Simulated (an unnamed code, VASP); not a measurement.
# ZnO in VASP and in the unnamed code

INCAR

```
SYSTEM = ZnO
  PREC = Accurate
  ENCUT = 520
  EDIFF = 1E-6
  ISMEAR = 0
  SIGMA = 0.05
  LREAL = .False.
  LASPH = .True.
  NELM = 60
  ALGO = Normal
  ISIF = 2
  LWAVE = .False.
  LCHARG = .False.
  GGA = PE
  IVDW = 12
  NBANDS = 26
```

The input KPOINTS:

```
regular mesh
0
Gamma
  12 12 6
  0 0 0
```

The input POSCAR:

```
ZnO
1.0
    3.3583309426      0.0000000000      0.0000000000
   -1.6791654713      2.9083999106      0.0000000000
    0.0000000000      0.0000000000      5.8352926986
Zn O
2 2
Direct
    0.0000000000      0.0000000000      0.7500000000
    0.0000000000      0.0000000000      0.2500000000
    0.3333333333      0.6666666667      0.2500000000
    0.6666666667      0.3333333333      0.7500000000
```

Input for the unnamed code:

```yaml
crystal:
  lattice:
    - [3.3583309426, 0.0, 0.0]
    - [-1.6791654713, 2.9083999106, 0.0]
    - [0.0, 0.0, 5.8352926986]
  atoms:
    - { symbol: Zn, position: [0.0, 0.0, 0.75] }
    - { symbol: Zn, position: [0.0, 0.0, 0.25] }
    - { symbol: O, position: [0.3333333333, 0.6666666667, 0.25] }
    - { symbol: O, position: [0.6666666667, 0.3333333333, 0.75] }
basis:
  ecutwfc: 420
kpoints:
  mp_grid: { grid: [12, 12, 6] }
hamiltonian:
  xc: pbe
  dispersion: d3bj
scf:
  occupations: { method: gaussian, width: 0.05 }
output:
  forces: true
  stress: true
  eigenvalues: true
```

Alike in both runs: task single point; functional PBE; dispersion D3(BJ); k mesh 12 × 12 × 6; occupations gaussian, width 0.05 eV; no spin polarisation.

|  | VASP | unnamed code |
| --- | --- | --- |
| version | VASP 6.6.1 | unnamed code |
| potentials or method | VASP PAW PBE potentials, release 64 (Zn, O) | scalar-relativistic, plane waves, PAW |
| plane-wave cutoff (eV) | 520 | 420 |
| valence electrons in the cell | 36 | 36 |

VASP gave:

```
gap on the k mesh at the Fermi level (eV)                     : 0.56
least direct gap on the mesh (eV)                             : 0.56
pressure (GPa)                                                : -6.6
traceless stress, the component that is largest in VASP (GPa) : 7.97
```

Task: Which values does the unnamed code return?

Result: gap on the k mesh at the Fermi level (eV): 0.56; least direct gap on the mesh (eV): 0.56; pressure (GPa): -7.4; traceless stress, the component that is largest in VASP (GPa): 8.82.

How long it took:

|  | VASP | unnamed code |
| --- | --- | --- |
| wall time | not given | 1.7 s |
| run on | 1 core | 1 thread |
| processor | Intel Xeon 8259CL | AMD EPYC 9R45 (Zen 5) |
| launch command | `mpirun -np 1 vasp_std > vasp.out` | `dft run input.yaml --threads 1 --pin off --max-ram 2560MiB --backend cpu --events-out ev --progress --plain --runs-dir out` |

Each run was timed once on a host shared with other jobs, which can slow it. A time includes anything else that the run computed. The unnamed code was a development build. These times show the scale of the cost.
